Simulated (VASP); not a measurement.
Write the native input for VASP 6.6.1 that does the following.

```
Task                   : single point
Functional             : r2SCAN
Potentials or basis    : VASP PAW PBE potentials, release 64 (Nb_sv, As)
Cutoff                 : 440 eV
k mesh                 : 6 × 6 × 8
Occupations            : fermi-dirac, width 0.08 eV
Spin                   : no spin polarisation
Dipole correction      : no
Further INCAR settings : ALGO = Normal; EDIFF = 1e-06; NBANDS = 26
```

Crystal: NbAs.

```
Nb As
1.0
    -1.72585    1.72585    5.84000
     1.72585   -1.72585    5.84000
     1.72585    1.72585   -5.84000
Nb As
2 2
Direct
  0.99626 0.99252 0.01053
  0.75212 0.24187 0.49660
  0.41257 0.41060 0.99413
  0.15528 0.64440 0.47060
```

The input as run:

POSCAR

```
NbAs
1.0
   -1.7258500000      1.7258500000      5.8400000000
    1.7258500000     -1.7258500000      5.8400000000
    1.7258500000      1.7258500000     -5.8400000000
Nb As
2 2
Direct
   -0.0037361781     -0.0074763641      0.0105287250
    0.7521156139      0.2418684893      0.4966022540
    0.4125675704      0.4106027415     -0.0058666744
    0.1552844259      0.6443996445      0.4705962279
```

INCAR.step1

```
PREC     = Accurate       # precision mode
ENCUT    = 440            # plane-wave cutoff, eV
ISMEAR   = -1             # smearing method
SIGMA    = 0.08           # smearing width, eV
LREAL    = F              # projectors in reciprocal space
LASPH    = T              # aspherical terms in the spheres
NELM     = 120            # most SCF steps
NBANDS   = 26             # bands
GGA      = PE             # functional
ALGO     = Normal         # electronic algorithm
EDIFF    = 1E-5           # SCF threshold, eV
LWAVE    = T              # write WAVECAR
LCHARG   = F              # write CHGCAR
GGA_COMPAT= F
```

INCAR.step2

```
PREC     = Accurate       # precision mode
ENCUT    = 440            # plane-wave cutoff, eV
EDIFF    = 1E-6           # SCF threshold, eV
ISMEAR   = -1             # smearing method
SIGMA    = 0.08           # smearing width, eV
LREAL    = F              # projectors in reciprocal space
LASPH    = T              # aspherical terms in the spheres
NELM     = 120            # most SCF steps
ALGO     = Normal         # electronic algorithm
ISIF     = 2              # what is computed and relaxed
LWAVE    = F              # write WAVECAR
LCHARG   = T              # write CHGCAR
METAGGA  = R2SCAN         # meta-GGA
LMIXTAU  = T            
LELF     = T              # ELF
LVHAR    = T            
NBANDS   = 26             # bands
ISTART   = 1            
GGA_COMPAT= F
```

KPOINTS

```
Automatic mesh
0
Gamma
  6 6 8
```

Potentials or basis: VASP PAW PBE potentials, release 64 (Nb_sv, As).

Launch:

```console
$ cat potpaw_PBE.64/Nb_sv/POTCAR potpaw_PBE.64/As/POTCAR > POTCAR
$ cp INCAR.step1 INCAR
$ mpirun -np 1 vasp_std > vasp.out
$ cp INCAR.step2 INCAR
$ mpirun -np 1 vasp_std > vasp.out
```

It gave:

- Pressure: 2.3 GPa
- Largest force: 1.444 eV/Å
- Band gap on the k mesh: zero (bands 18 and 19 overlap by 0.09 eV)

Caveat: the PAW data sets were made with another functional, which shifts forces and pressure a little.

Wall time 71 min on 1 thread of Oxide Virtual Turin-like Processor, on a shared host, peak memory 0.42 GiB.
